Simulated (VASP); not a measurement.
# SiO2 (Cm) in VASP: notebook

SiO2 is run at these levels: PBE; tasks: single point.

All numbers are computed with VASP 6.6.1; they aren't measurements. Logs are shortened: lines on timing, memory, paths and dates and some standing lists are left out, and cuts for length are marked.

### Step 1. The cell of the first run

Symmetry: Cm, No. 8, monoclinic system. Conventional cell: a = 5.908 Å, b = 5.908 Å, c = 2.665 Å, α = 90.00°, β = 90.00°, γ = 90.00°. Within 2.3 Å of Si (site symmetry m) lie 6 O at 1.76 to 1.81 Å. Si (site symmetry m) has 6 O at 1.74 to 1.81 Å within 2.3 Å. Within 2.3 Å of O (site symmetry m) lie 3 Si at 1.74 to 1.81 Å and 1 O at 2.29 Å. Within 2.3 Å of O (site symmetry 1) lie 3 Si at 1.76 to 1.81 Å and 1 O at 2.29 Å. Within 2.3 Å of O (site symmetry m) lie 3 Si at 1.76 to 1.81 Å and 1 O at 2.29 Å.

### Step 2. Single point, PBE

INCAR reads:

```
SYSTEM = SiO2
PREC = Accurate
ENCUT = 520
EDIFF = 1E-6
ISMEAR = 0
SIGMA = 0.01
LREAL = .False.
LASPH = .True.
NELM = 100
ALGO = Normal
ISIF = 2
LWAVE = .False.
LCHARG = .True.
GGA = PE
LELF = .True.
LVHAR = .True.
NBANDS = 25
```

KPOINTS reads:

```
regular mesh
0
Gamma
  6 6 8
  0 0 0
```

POSCAR reads:

```
SiO2
1.0
    4.1773000000      0.0000000000      0.0000000000
    0.0000000000      4.1773000000      0.0000000000
    0.0000000000      0.0000000000      2.6652000000
Si O
2 4
Direct
    0.0000000000      0.0000000000      0.0000000000
    0.5000000000      0.5000000000      0.5000000000
    0.3059000000      0.3059000000     -0.0075041273
    0.1941000000      0.8059000000      0.5000000000
    0.6941000000      0.6941000000      0.0000000000
    0.8059000000      0.1941000000      0.5000000000
```

Potentials or basis: VASP PAW PBE potentials, release 64 (Si, O).

On the command line:

```console
$ cat potpaw_PBE.64/Si/POTCAR potpaw_PBE.64/O/POTCAR > POTCAR
$ mpirun -np 1 vasp_std > vasp.out
```

OUTCAR:

```text
SYSTEM = SiO2
   PREC = Accurate
   ENCUT = 520
   EDIFF = 1E-6
   ISMEAR = 0
   LREAL = .False.
   LASPH = .True.
   NELM = 100
   ISIF = 2
   GGA = PE

 ion  position               nearest neighbor table
   1  0.000  0.000  0.000-   4 1.76   6 1.76   4 1.76   6 1.76   5 1.81   3 1.81
   2  0.500  0.500  0.500-   3 1.74   5 1.76   5 1.76   3 1.77   4 1.81   6 1.81
   3  0.306  0.306  0.992-   2 1.74   2 1.77   1 1.81
   4  0.194  0.806  0.500-   1 1.76   1 1.76   2 1.81
   5  0.694  0.694  0.000-   2 1.76   2 1.76   1 1.81
   6  0.806  0.194  0.500-   1 1.76   1 1.76   2 1.81

  LATTYP: Found a simple tetragonal cell.
 ALAT       =     4.1773000000
 C/A-ratio  =     0.6380197735

  Lattice vectors:

 A1 = (   4.1773000000,   0.0000000000,   0.0000000000)
 A2 = (   0.0000000000,   4.1773000000,   0.0000000000)
 A3 = (   0.0000000000,   0.0000000000,   2.6652000000)

Analysis of symmetry for initial positions (statically):
=====================================================================
 Subroutine PRICEL returns:
 Original cell was already a primitive cell.

 Routine SETGRP: Setting up the symmetry group for a
 simple tetragonal supercell.

 Subroutine GETGRP returns: Found  2 space group operations
 (whereof  2 operations were pure point group operations)
 out of a pool of 16 trial point group operations.

The static configuration has the point symmetry C_1h.

Analysis of symmetry for dynamics (positions and initial velocities):
=====================================================================
 Subroutine PRICEL returns:
 Original cell was already a primitive cell.

 Routine SETGRP: Setting up the symmetry group for a
 simple tetragonal supercell.

 Subroutine GETGRP returns: Found  2 space group operations
 (whereof  2 operations were pure point group operations)
 out of a pool of 16 trial point group operations.

The dynamic configuration has the point symmetry C_1h.

 Subroutine INISYM returns: Found  2 space group operations
 (whereof  2 operations are pure point group operations),
 and found     1 'primitive' translations

----------------------------------------------------------------------------------------

                                     Primitive cell

  volume of cell :      46.5073

  direct lattice vectors                    reciprocal lattice vectors
     4.177300000  0.000000000  0.000000000     0.239389079  0.000000000  0.000000000
     0.000000000  4.177300000  0.000000000     0.000000000  0.239389079  0.000000000
     0.000000000  0.000000000  2.665200000     0.000000000  0.000000000  0.375206363

  length of vectors
     4.177300000  4.177300000  2.665200000     0.239389079  0.239389079  0.375206363

  position of ions in fractional coordinates (direct lattice)
     0.000000000  0.000000000  0.000000000
     0.500000000  0.500000000  0.500000000
     0.305900000  0.305900000  0.992495873
     0.194100000  0.805900000  0.500000000
     0.694100000  0.694100000  0.000000000
     0.805900000  0.194100000  0.500000000

  ion indices of the primitive-cell ions
   primitive index   ion index
                 1           1
                 2           2
                 3           3
                 4           4
                 5           5
                 6           6

----------------------------------------------------------------------------------------

 KPOINTS: regular mesh

Automatic generation of k-mesh.
 Grid dimensions read from file:
 generate k-points for:    6    6    8

 Generating k-lattice:

  Cartesian coordinates                     Fractional coordinates (reciprocal lattice)
     0.039898180  0.000000000  0.000000000     0.166666667  0.000000000  0.000000000
     0.000000000  0.039898180  0.000000000     0.000000000  0.166666667  0.000000000
     0.000000000  0.000000000  0.046900795     0.000000000  0.000000000  0.125000000

  Length of vectors
     0.039898180  0.039898180  0.046900795

  Shift w.r.t. Gamma in fractional coordinates (k-lattice)
     0.000000000  0.000000000  0.000000000

 Subroutine IBZKPT returns following result:
 ===========================================

 Found     89 irreducible k-points:

 Following reciprocal coordinates:
            Coordinates               Weight
  0.000000  0.000000  0.000000      1.000000
  0.166667  0.000000  0.000000      4.000000
  0.333333  0.000000  0.000000      4.000000
  0.500000  0.000000  0.000000      2.000000
  0.166667  0.166667  0.000000      2.000000
 -0.166667  0.166667  0.000000      2.000000
[... 16 lines left out ...]
  0.333333  0.166667  0.125000      4.000000
 -0.166667  0.333333  0.125000      4.000000
 [... further k-points ...]
   k-points           NKPTS =     89   k-points in BZ     NKDIM =     89   number of bands    NBANDS=     25
   number of dos      NEDOS =    301   number of ions     NIONS =      6
   total plane-waves  NPLWV =  20480
   dimension x,y,z NGX =    32 NGY =   32 NGZ =   20
   dimension x,y,z NGXF=    64 NGYF=   64 NGZF=   40
   ions per type =               2   4
   NGX,Y,Z   is equivalent  to a cutoff of  12.74, 12.74, 12.48 a.u.
   NGXF,Y,Z  is equivalent  to a cutoff of  25.47, 25.47, 24.95 a.u.
 SYSTEM =  SiO2
   PREC   = accura    normal or accurate (medium, high low for compatibility)
   ISTART =      0    job   : 0-new  1-cont  2-samecut
   ICHARG =      2    charge: 1-file 2-atom 10-const
   ISPIN  =      1    spin polarized calculation?
   LNONCOLLINEAR =      F non collinear calculations
   LSORBIT =      F    spin-orbit coupling
   LASPH  =      T    aspherical Exc in radial PAW
   ENCUT  =  520.0 eV  38.22 Ry    6.18 a.u.   7.77  7.77  4.96*2*pi/ulx,y,z
   NELM   =    100;   NELMIN=  2; NELMDL= -5     # of ELM steps
   EDIFF  = 0.1E-05   stopping-criterion for ELM
   LREAL  =      F    real-space projection
   EDIFFG = 0.1E-04   stopping-criterion for IOM
   NSW    =      0    number of steps for IOM
   IBRION =     -1    ionic relax: 0-MD 1-quasi-New 2-CG
   NFREE  =      0    steps in history (QN), initial steepest desc. (CG)
   ISIF   =      2    stress and relaxation
   ISYM   =      2    0-nonsym 1-usesym 2-fastsym
   POTIM  = 0.5000    time-step for ionic-motion
   TEBEG  =    0.0;   TEEND  =   0.0 temperature during run
   PSTRESS=    0.0 pullay stress
   NELECT =      32.0000    total number of electrons
   NUPDOWN=      -1.0000    fix difference up-down
   EMIN   =  10.00;   EMAX   =-10.00  energy-range for DOS
   EFERMI =   0.00;   METHOD = LEGACY
   ISMEAR =     0;   SIGMA  =   0.01  broadening in eV -4-tet -1-fermi 0-gaus
   EFERMI_NEDOS =   21; number of points for ismear=-14 and -15
   IALGO  =     38    algorithm
   IMIX   =      4    mixing-type and parameters
     AMIX     =   0.40;   BMIX     =  1.00
     AMIX_MAG =   1.60;   BMIX_MAG =  1.00
  volume/ion in A,a.u.               =       7.75        52.31
  Fermi-wavevector in a.u.,A,eV,Ry     =   1.445277  2.731178 28.420200  2.088826
  Thomas-Fermi vector in A             =   2.563477
   LORBIT       =      0    0 simple, 1 ext, 2 COOP (PROOUT), +10 PAW based schemes
   GGA     = PE    functional components
   LHFCALC =     F    Hartree Fock is set to
   AEXX    =    0.0000 exact exchange contribution
   IVDW    =     0    specifies the selected vdW correction
   LEPSILON=     F    determine dielectric tensor
   LRPA    =     F    only Hartree local field effects (RPA)
 non-spin polarized calculation
 Gauss-broadening in eV      SIGMA  =   0.01
  energy-cutoff  :      520.00
  volume of cell :       46.51
 maximum number of plane-waves:      1268
   NGX = 15   NGY = 15   NGZ =  9

 number of electron      31.9999980 magnetization

 Free energy of the ion-electron system (eV)
  ---------------------------------------------------
  ext. energy  EPLUGINS =         0.00000000
  ---------------------------------------------------
  free energy    TOTEN  =       -46.25002340 eV

  energy without entropy =      -46.25002340  energy(sigma->0) =      -46.25002340

 E-fermi :   8.4218     XC(G=0): -12.2781

 val. band max:        8.2620773594   @ k =   0.0000   0.0000   0.0000
 cond. band min:      13.8855168402   @ k =   0.0000   0.0000   0.0000
 fundamental gap:      5.6234394808
 Fermi energy:         8.4218463283

 k-point     1 :       0.0000    0.0000    0.0000
  band No.  band energies     occupation
      1     -14.3359      2.00000
      2     -10.6981      2.00000
      3     -10.6977      2.00000
      4     -10.4571      2.00000
      5      -2.6408      2.00000
      6       1.8061      2.00000
[... 17 lines left out ...]
     24      22.5661      0.00000
     25      24.1130      0.00000

 k-point     2 :       0.1667    0.0000    0.0000
  band No.  band energies     occupation
      1     -14.1902      2.00000
      2     -11.3601      2.00000
      3     -10.6241      2.00000
      4     -10.1038      2.00000
      5      -2.4435      2.00000
      6       1.0646      2.00000
[... 17 lines left out ...]
     24      21.9898      0.00000
     25      23.9028      0.00000

 k-point     3 :       0.3333    0.0000    0.0000
  band No.  band energies     occupation
      1     -13.7645      2.00000
      2     -12.2520      2.00000
      3     -10.4261      2.00000
      4     -10.0147      2.00000
      5      -1.9001      2.00000
      6      -0.0620      2.00000
[... 17 lines left out ...]
     24      22.1871      0.00000
     25      23.1471      0.00000

 k-point     4 :       0.5000    0.0000    0.0000
  band No.  band energies     occupation
      1     -13.0946      2.00000
      2     -13.0944      2.00000
      3     -10.1785      2.00000
      4     -10.1782      2.00000
      5      -1.0868      2.00000
      6      -1.0863      2.00000
[... 17 lines left out ...]
     24      21.8284      0.00000
     25      23.1986      0.00000

 k-point     5 :       0.1667    0.1667    0.0000
  band No.  band energies     occupation
      1     -14.0485      2.00000
      2     -11.5469      2.00000
      3     -10.7933      2.00000
      4     -10.0071      2.00000
      5      -2.2192      2.00000
      6       0.9732      2.00000
[... 17 lines left out ...]
     24      21.8009      0.00000
     25      23.8620      0.00000

 k-point     6 :      -0.1667    0.1667    0.0000
  band No.  band energies     occupation
      1     -14.0484      2.00000
      2     -11.5468      2.00000
      3     -10.7937      2.00000
      4     -10.0068      2.00000
      5      -2.2192      2.00000
      6       0.9738      2.00000
[... 17 lines left out ...]
     24      21.8027      0.00000
     25      23.8703      0.00000
[... 393 lines left out ...]
 k-point    21 :      -0.1667    0.1667    0.1250
  band No.  band energies     occupation
      1     -13.8461      2.00000
      2     -11.4269      2.00000
      3     -10.6836      2.00000
      4      -9.9824      2.00000
      5      -2.0998      2.00000
      6       0.8208      2.00000
[... 17 lines left out ...]
     24      21.7580      0.00000
     25      22.7775      0.00000

 k-point    22 :      -0.1667   -0.1667    0.1250
  band No.  band energies     occupation
      1     -13.8464      2.00000
      2     -11.4237      2.00000
      3     -10.6831      2.00000
      4      -9.9871      2.00000
      5      -2.0968      2.00000
      6       0.8370      2.00000
[... 17 lines left out ...]
     24      21.6952      0.00000
     25      22.7277      0.00000

 k-point    23 :       0.3333    0.1667    0.1250
  band No.  band energies     occupation
      1     -13.4421      2.00000
      2     -12.0725      2.00000
      3     -10.5822      2.00000
      4     -10.0501      2.00000
      5      -1.4947      2.00000
      6       0.1336      2.00000
[... 17 lines left out ...]
     24      21.8056      0.00000
     25      22.6792      0.00000

 k-point    24 :      -0.1667    0.3333    0.1250
  band No.  band energies     occupation
      1     -13.4424      2.00000
      2     -12.0715      2.00000
      3     -10.5820      2.00000
      4     -10.0516      2.00000
      5      -1.4930      2.00000
      6       0.1411      2.00000
[... 17 lines left out ...]
     24      21.8176      0.00000
     25      22.6796      0.00000

 [... further k-points ...]
[... 5 lines left out ...]
  --------------------------------------------------------------------------------------
  -------------------------------------------------------------------------------------
  Total        3.1129333      3.1129333      3.7308115      0.0072679     -0.0686150     -0.0686150
  in kB      107.2406048    107.2406048    128.5265212      0.2503801     -2.3637877     -2.3637880
  external PRESSURE =     114.3359102 kB  Pullay stress =       0.0000000 kB

 VOLUME and BASIS-vectors are now :
 -----------------------------------------------------------------------------
  energy-cutoff  :      520.00
  volume of cell :       46.51
      direct lattice vectors                 reciprocal lattice vectors
     4.177300000  0.000000000  0.000000000     0.239389079  0.000000000  0.000000000
     0.000000000  4.177300000  0.000000000     0.000000000  0.239389079  0.000000000
     0.000000000  0.000000000  2.665200000     0.000000000  0.000000000  0.375206363

 POSITION                                       TOTAL-FORCE (eV/Angst)
 -----------------------------------------------------------------------------------
      0.00000      0.00000      0.00000         0.000400      0.000400     -0.025518
      2.08865      2.08865      1.33260         0.009443      0.009443     -0.219365
      1.27784      1.27784      2.64520        -0.079882     -0.079882      0.412379
      0.81081      3.36649      1.33260         0.069925     -0.070035     -0.086014
      2.89946      2.89946      0.00000         0.070149      0.070149      0.004533
      3.36649      0.81081      1.33260        -0.070035      0.069925     -0.086014
 -----------------------------------------------------------------------------------
    total drift:                               -0.000057     -0.000057     -0.000251

  FREE ENERGIE OF THE ION-ELECTRON SYSTEM (eV)
  ---------------------------------------------------
  free  energy   TOTEN  =       -46.2500233952 eV

  energy  without entropy=      -46.2500233952  energy(sigma->0) =      -46.25002340
```

It took 97 s on 1 thread of Intel Xeon 8259CL, shared host; peak memory 0.2 GiB.

Results:

| Item | Value |
| --- | --- |
| Free energy | -46.2500 eV |
| Pressure | 11.4 GPa |
| Largest force | 0.428 eV/Å |
| Band gap on the k mesh | 5.62 eV |

Forces in eV/Å, atoms in the order of the input:
```
Si   0.000  0.000 -0.026
Si   0.009  0.009 -0.219
O   -0.080 -0.080  0.412
O    0.070 -0.070 -0.086
O    0.070  0.070  0.005
O   -0.070  0.070 -0.086
```

Levels at points of the mesh, in eV from the valence-band top:
| k point | band 14 | band 15 | band 16 | band 17 | band 18 | band 19 |
| --- | --- | --- | --- | --- | --- | --- |
| (0.00, 0.00, 0.00) | -0.88 | -0.88 | 0.00 | 5.62 | 6.72 | 8.52 |
| (0.50, 0.00, 0.00) | -2.69 | -1.07 | -1.07 | 7.76 | 7.76 | 9.10 |
| (0.50, 0.50, 0.00) | -2.67 | -2.29 | -2.29 | 7.44 | 7.45 | 10.08 |
| (0.00, 0.00, 0.50) | -3.04 | -2.69 | -2.68 | 9.07 | 9.15 | 12.63 |
| (0.50, 0.00, 0.50) | -2.28 | -1.78 | -1.75 | 8.76 | 8.84 | 9.87 |
| (0.50, 0.50, 0.50) | -1.77 | -1.56 | -1.56 | 7.18 | 7.20 | 11.04 |

Caveat: the cell stands under pressure. As with any semilocal functional, this PBE gap is likely too small.

(Continued in part 2 of 2.)
